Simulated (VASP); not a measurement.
Set up this calculation in VASP 6.6.1, as the native input.

| Item | Value |
| --- | --- |
| Task | single point |
| Functional | PBE |
| Potentials or basis | VASP PAW PBE potentials, release 64 (Si, Ru_pv) |
| Cutoff | 520 eV |
| k mesh | 14 × 14 × 14 |
| Occupations | gaussian, width 0.1 eV |
| Spin | no spin polarisation |
| Dipole correction | no |
| Further INCAR settings | ALGO = Normal; EDIFF = 1e-06; NBANDS = 16 |

The structure of SiRu lies in POSCAR:

```
SiRu
1.0
    3.0534085181      0.0000000000      0.0000000000
    0.0000000000      2.9122613346      0.0000000000
    0.0000000000      0.0000000000      2.9122613346
Si Ru
1 1
Direct
    0.5000000000      0.5000000000      0.5000000000
    0.0000000000      0.0000000000      0.0000000000
```

This cell differs from its parent crystal: uniaxial strain along a: +4.0 %, then relaxed in part.

The input as run:

INCAR

```
SYSTEM = SiRu
PREC = Accurate
ENCUT = 520
EDIFF = 1E-6
ISMEAR = 0
SIGMA = 0.1
LREAL = .FALSE.
LASPH = .TRUE.
NELM = 100
ALGO = Normal
ISIF = 2
LWAVE = .FALSE.
LCHARG = .FALSE.
GGA = PE
NBANDS = 16
```

KPOINTS

```
Automatic mesh
0
G
  14 14 14
  0 0 0
```

Potentials or basis: VASP PAW PBE potentials, release 64 (Si, Ru_pv).

Launch:

```sh
$ cat potpaw_PBE.64/Si/POTCAR potpaw_PBE.64/Ru_pv/POTCAR > POTCAR
$ mpirun -np 1 vasp_std > vasp.out
```

It gave:

- Pressure: -5.1 GPa
- Band gap on the k mesh: zero (band 9 reaches 13.65 eV, above the bottom of band 10 at 12.46 eV)

Caveat: the cell differs from its parent crystal (uniaxial strain along a: +4.0 %, then relaxed in part).

Run time: 35 s on 1 thread of Intel(R) Xeon(R) Platinum 8488C (Sapphire Rapids) (shared host), peak memory 0.23 GiB.
